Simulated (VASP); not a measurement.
# F (Fd-3m) in VASP: settings compared

The runs below take F through electric field gradients, with PBE, r2SCAN.

Program: VASP 6.6.1. These are calculated values, not measurements. Logs are shortened: lines on timing, memory, paths and dates and some standing lists are left out, and cuts for length are marked.

## (1) The cell of the first run

The structure is cubic, space group Fd-3m (No. 227). Conventional cell: a = 4.938 Å, b = 4.938 Å, c = 4.938 Å, α = 90.00°, β = 90.00°, γ = 90.00°. F (site symmetry -43m) has 4 F at 2.14 Å within 2.8 Å.

## (2) Electric field gradients, PBE (volume scaled by 1.04)

Input file INCAR:

```
SYSTEM = F
PREC = Accurate
ENCUT = 520
EDIFF = 1E-8
ISMEAR = -1
SIGMA = 0.05
LREAL = .FALSE.
LASPH = .TRUE.
NELM = 100
ALGO = Normal
ISIF = 2
LWAVE = .FALSE.
LCHARG = .FALSE.
GGA = PE
LEFG = .TRUE.
NBANDS = 14
```

Input file KPOINTS:

```
Automatic mesh
0
G
  16 16 16
  0 0 0
```

Input file POSCAR:

```
F
1.0
    0.0000000000      2.4691510941      2.4691510941
    2.4691510941      0.0000000000      2.4691510941
    2.4691510941      2.4691510941      0.0000000000
F
2
Direct
    0.0000000000      0.0000000000      0.0000000000
    0.2500000000      0.2500000000      0.2500000000
```

Potentials or basis: VASP PAW PBE potentials, release 64 (F).

Run with:

```
> cat potpaw_PBE.64/F/POTCAR > POTCAR
> mpirun -np 1 vasp_std > vasp.out
```

OUTCAR:

```text
SYSTEM = F
   PREC = Accurate
   ENCUT = 520
   EDIFF = 1E-8
   ISMEAR = -1
   LREAL = .FALSE.
   LASPH = .TRUE.
   NELM = 100
   ISIF = 2
   GGA = PE

 ion  position               nearest neighbor table
   1  0.000  0.000  0.000-
   2  0.250  0.250  0.250-

  LATTYP: Found a face centered cubic cell.
 ALAT       =     4.9383021882

  Lattice vectors:

 A1 = (   0.0000000000,   2.4691510941,   2.4691510941)
 A2 = (   2.4691510941,   0.0000000000,   2.4691510941)
 A3 = (   2.4691510941,   2.4691510941,   0.0000000000)

Analysis of symmetry for initial positions (statically):
=====================================================================
 Subroutine PRICEL returns:
 Original cell was already a primitive cell.

 Routine SETGRP: Setting up the symmetry group for a
 face centered cubic supercell.

 Subroutine GETGRP returns: Found 48 space group operations
 (whereof 24 operations were pure point group operations)
 out of a pool of 48 trial point group operations.

The static configuration has the point symmetry T_d .
 The point group associated with its full space group is O_h .

Analysis of symmetry for dynamics (positions and initial velocities):
=====================================================================
 Subroutine PRICEL returns:
 Original cell was already a primitive cell.

 Routine SETGRP: Setting up the symmetry group for a
 face centered cubic supercell.

 Subroutine GETGRP returns: Found 48 space group operations
 (whereof 24 operations were pure point group operations)
 out of a pool of 48 trial point group operations.

The dynamic configuration has the point symmetry T_d .
 The point group associated with its full space group is O_h .

 Subroutine INISYM returns: Found 48 space group operations
 (whereof 24 operations are pure point group operations),
 and found     1 'primitive' translations

----------------------------------------------------------------------------------------

                                     Primitive cell

  volume of cell :      30.1074

  direct lattice vectors                    reciprocal lattice vectors
[... 136 lines left out ...]

 val. band max:       -5.2424664713   @ k =  -0.3750   0.1250   0.0000
 cond. band min:      -5.2372746970   @ k =   0.5000   0.1250   0.0000
 fundamental gap:      0.0051917743
 Fermi energy:        -5.2394998511

 k-point     1 :       0.0000    0.0000    0.0000
  band No.  band energies     occupation
      1     -26.9866      2.00000
      2     -24.4315      2.00000
      3      -7.5773      2.00000
      4      -7.5773      2.00000
      5      -7.5773      2.00000
      6      -5.8945      2.00000
      7      -5.8945      2.00000
      8      -5.8945      2.00000
      9       4.7078      0.00000
     10      18.7297      0.00000
     11      18.7297      0.00000
     12      18.7297      0.00000
     13      19.9412      0.00000
     14      19.9413      0.00000
[... 377 lines left out ...]
      1     -26.9395      2.00000
      2     -24.4823      2.00000
      3      -7.6808      2.00000
      4      -7.6127      2.00000
      5      -7.6085      2.00000
      6      -5.9027      2.00000
      7      -5.8604      1.99999
      8      -5.7980      1.99997
      9       4.9637      0.00000
     10      17.1390      0.00000
     11      17.8661      0.00000
     12      18.0260      0.00000
     13      20.0291      0.00000
     14      20.1533      0.00000

 [... further k-points ...]

------------------------ aborting loop because EDIFF is reached ----------------------------------------

  FORCE on cell =-STRESS in cart. coord.  units (eV):
  Direction    XX          YY          ZZ          XY          YZ          ZX
  --------------------------------------------------------------------------------------
  -------------------------------------------------------------------------------------
  Total       -0.3604334     -0.3604334     -0.3604334     -0.0000000      0.0000000      0.0000000
  in kB      -19.1806163    -19.1806163    -19.1806163     -0.0000000      0.0000000      0.0000000
  external PRESSURE =     -19.1806163 kB  Pullay stress =       0.0000000 kB

 VOLUME and BASIS-vectors are now :
 -----------------------------------------------------------------------------
  energy-cutoff  :      520.00
  volume of cell :       30.11
      direct lattice vectors                 reciprocal lattice vectors
     0.000000000  2.469151094  2.469151094    -0.202498746  0.202498746  0.202498746
     2.469151094  0.000000000  2.469151094     0.202498746 -0.202498746  0.202498746
     2.469151094  2.469151094  0.000000000     0.202498746  0.202498746 -0.202498746

 POSITION                                       TOTAL-FORCE (eV/Angst)
 -----------------------------------------------------------------------------------
      0.00000      0.00000      0.00000        -0.000000     -0.000000     -0.000000
      1.23458      1.23458      1.23458         0.000000      0.000000      0.000000
 -----------------------------------------------------------------------------------
    total drift:                                0.000000      0.000000      0.000000

  FREE ENERGIE OF THE ION-ELECTRON SYSTEM (eV)
  ---------------------------------------------------
  free  energy   TOTEN  =        -1.9236386954 eV

  energy  without entropy=       -1.8676157388  energy(sigma->0) =       -1.89562722

 Electric field gradients (V/A^2)
---------------------------------------------------------------------
 ion       V_xx      V_yy      V_zz      V_xy      V_xz      V_yz
---------------------------------------------------------------------
   1       0.000    -0.000    -0.000    -0.005    -0.005    -0.005
   2       0.000    -0.000    -0.000    -0.005    -0.005    -0.005
---------------------------------------------------------------------

 Electric field gradients after diagonalization (V/A^2)
 (convention: |V_zz| > |V_xx| > |V_yy|)
----------------------------------------------------------------------
 ion       V_xx      V_yy      V_zz     asymmetry (V_yy - V_xx)/ V_zz
----------------------------------------------------------------------
   1       0.005     0.005    -0.009       0.000
   2       0.005     0.005    -0.009       0.000
----------------------------------------------------------------------

           NMR quadrupolar parameters

 Cq : quadrupolar parameter    Cq=e*Q*V_zz/h
 eta: asymmetry parameters     (V_yy - V_xx)/ V_zz
 Q  : nuclear electric quadrupole moment in mb (millibarn)
----------------------------------------------------------------------
 ion       Cq(MHz)       eta       Q (mb)
----------------------------------------------------------------------
   1      -0.000       0.000       1.000
   2      -0.000       0.000       1.000
----------------------------------------------------------------------
```

stdout:

```text
POSCAR found type information on POSCAR F
 POSCAR found :  1 types and       2 ions
 scaLAPACK will be used
 LDA part: xc-table for (Slater+PW92), standard interpolation
 POSCAR, INCAR and KPOINTS ok, starting setup
 FFT: planning ... GRIDC
 FFT: planning ... GRID_SOFT
 FFT: planning ... GRID
 WAVECAR not read
 entering main loop
ion   1

ion   2
```

Run time: 52 s. Hardware: 1 thread of AMD EPYC 7R43 (Zen 3), shared host; peak memory 0.14 GiB.

Results:

| Item | Value |
| --- | --- |
| Free energy | -1.9236 eV |
| Pressure | -1.9 GPa |
| Band gap on the k mesh | zero (band 7 reaches -5.00 eV, above the bottom of band 8 at -5.89 eV) |

Caveat: without QUAD_EFG the Cq values of the log hold for a quadrupole moment of 1 mb, not for the nuclei.

## (3) Electric field gradients, r2SCAN

POSCAR is that of step 2.

Input file INCAR.step1:

```
SYSTEM = F
ALGO = Normal
EDIFF = 1E-4
ENCUT = 520
GGA = PE
ISMEAR = -1
LASPH = .TRUE.
LCHARG = .FALSE.
LREAL = .FALSE.
LWAVE = .TRUE.
NBANDS = 14
NELM = 100
PREC = Accurate
SIGMA = 0.05
```

Input file INCAR.step2:

```
SYSTEM = F
ALGO = Normal
EDIFF = 1E-8
ENCUT = 520
ISIF = 2
ISMEAR = -1
ISTART = 1
LASPH = .TRUE.
LCHARG = .FALSE.
LEFG = .TRUE.
LMIXTAU = .TRUE.
LREAL = .FALSE.
LWAVE = .FALSE.
METAGGA = R2SCAN
NBANDS = 14
NELM = 100
PREC = Accurate
SIGMA = 0.05
```

Input file KPOINTS:

```
k-points
0
G
  16 16 16
  0 0 0
```

Potentials or basis: VASP PAW PBE potentials, release 64 (F).

Run with:

```
> cat potpaw_PBE.64/F/POTCAR > POTCAR
> cp INCAR.step1 INCAR
> mpirun -np 1 vasp_std > vasp.out
> cp INCAR.step2 INCAR
> mpirun -np 1 vasp_std > vasp.out
```

OUTCAR:

```text
SYSTEM = F
   EDIFF = 1E-8
   ENCUT = 520
   ISIF = 2
   ISMEAR = -1
   ISTART = 1
   LASPH = .TRUE.
   LREAL = .FALSE.
   METAGGA = R2SCAN
   NELM = 100
   PREC = Accurate

 ion  position               nearest neighbor table
   1  0.000  0.000  0.000-
   2  0.250  0.250  0.250-

  LATTYP: Found a face centered cubic cell.
 ALAT       =     4.9383021882

  Lattice vectors:

 A1 = (   0.0000000000,   2.4691510941,   2.4691510941)
 A2 = (   2.4691510941,   0.0000000000,   2.4691510941)
 A3 = (   2.4691510941,   2.4691510941,   0.0000000000)

Analysis of symmetry for initial positions (statically):
=====================================================================
 Subroutine PRICEL returns:
 Original cell was already a primitive cell.

 Routine SETGRP: Setting up the symmetry group for a
 face centered cubic supercell.
[... 598 lines left out ...]
  energy-cutoff  :      520.00
  volume of cell :       30.11
      direct lattice vectors                 reciprocal lattice vectors
     0.000000000  2.469151094  2.469151094    -0.202498746  0.202498746  0.202498746
     2.469151094  0.000000000  2.469151094     0.202498746 -0.202498746  0.202498746
     2.469151094  2.469151094  0.000000000     0.202498746  0.202498746 -0.202498746

 POSITION                                       TOTAL-FORCE (eV/Angst)
 -----------------------------------------------------------------------------------
      0.00000      0.00000      0.00000         0.000000      0.000000      0.000000
      1.23458      1.23458      1.23458        -0.000000     -0.000000     -0.000000
 -----------------------------------------------------------------------------------
    total drift:                                0.000000      0.000000     -0.000000

  FREE ENERGIE OF THE ION-ELECTRON SYSTEM (eV)
  ---------------------------------------------------
  free  energy   TOTEN  =        -3.9131557985 eV

  energy  without entropy=       -3.8583047290  energy(sigma->0) =       -3.88573026

 Electric field gradients (V/A^2)
---------------------------------------------------------------------
 ion       V_xx      V_yy      V_zz      V_xy      V_xz      V_yz
---------------------------------------------------------------------
   1      -0.000    -0.000     0.000    -0.005    -0.005    -0.005
   2      -0.000    -0.000     0.000    -0.005    -0.005    -0.005
---------------------------------------------------------------------

 Electric field gradients after diagonalization (V/A^2)
 (convention: |V_zz| > |V_xx| > |V_yy|)
----------------------------------------------------------------------
 ion       V_xx      V_yy      V_zz     asymmetry (V_yy - V_xx)/ V_zz
----------------------------------------------------------------------
   1       0.005     0.005    -0.009       0.000
   2       0.005     0.005    -0.009       0.000
----------------------------------------------------------------------

           NMR quadrupolar parameters

 Cq : quadrupolar parameter    Cq=e*Q*V_zz/h
 eta: asymmetry parameters     (V_yy - V_xx)/ V_zz
 Q  : nuclear electric quadrupole moment in mb (millibarn)
----------------------------------------------------------------------
 ion       Cq(MHz)       eta       Q (mb)
----------------------------------------------------------------------
   1      -0.000       0.000       1.000
   2      -0.000       0.000       1.000
----------------------------------------------------------------------
```

OUTCAR.step1:

```text
SYSTEM = F
   EDIFF = 1E-4
   ENCUT = 520
   GGA = PE
   ISMEAR = -1
[... 632 lines left out ...]
      0.00000      0.00000      0.00000         0.000000      0.000000      0.000000
      1.23458      1.23458      1.23458        -0.000000     -0.000000     -0.000000
 -----------------------------------------------------------------------------------
    total drift:                                0.000000      0.000000      0.000000

  FREE ENERGIE OF THE ION-ELECTRON SYSTEM (eV)
  ---------------------------------------------------
  free  energy   TOTEN  =        -1.9236387452 eV

  energy  without entropy=       -1.8676114689  energy(sigma->0) =       -1.89562511
```

OSZICAR.step1:

```text
N       E                     dE             d eps       ncg     rms          rms(c)
DAV:   1     0.556625449362E+02    0.55663E+02   -0.75057E+03  4108   0.919E+02
DAV:   2    -0.391793418803E+00   -0.56054E+02   -0.54007E+02  5010   0.208E+02
DAV:   3    -0.191812935753E+01   -0.15263E+01   -0.14855E+01  4900   0.317E+01
DAV:   4    -0.192282370981E+01   -0.46944E-02   -0.46942E-02  4960   0.215E+00
DAV:   5    -0.192284340184E+01   -0.19692E-04   -0.19692E-04  4946   0.125E-01    0.242E-01
DAV:   6    -0.192317556143E+01   -0.33216E-03   -0.57983E-04  4918   0.243E-01    0.138E-01
DAV:   7    -0.192356120988E+01   -0.38565E-03   -0.11329E-04  3866   0.118E-01    0.527E-02
DAV:   8    -0.192363874523E+01   -0.77535E-04   -0.25955E-05  3086   0.627E-02
   1 F= -.19236387E+01 E0= -.18956251E+01  d E =-.560273E-01
```

It took 5.7 min on 1 thread of AMD EPYC 7R43 (Zen 3), shared host; peak memory 0.15 GiB.

What came out:

```
Free energy            : -3.9132 eV
Pressure               : -4.3 GPa
Band gap on the k mesh : zero (band 7 reaches -5.60 eV, above the bottom of band 8 at -6.51 eV)
```

Caveat: without QUAD_EFG the Cq values of the log hold for a quadrupole moment of 1 mb, not for the nuclei; the PAW data sets were made with another functional, which shifts forces and pressure a little.
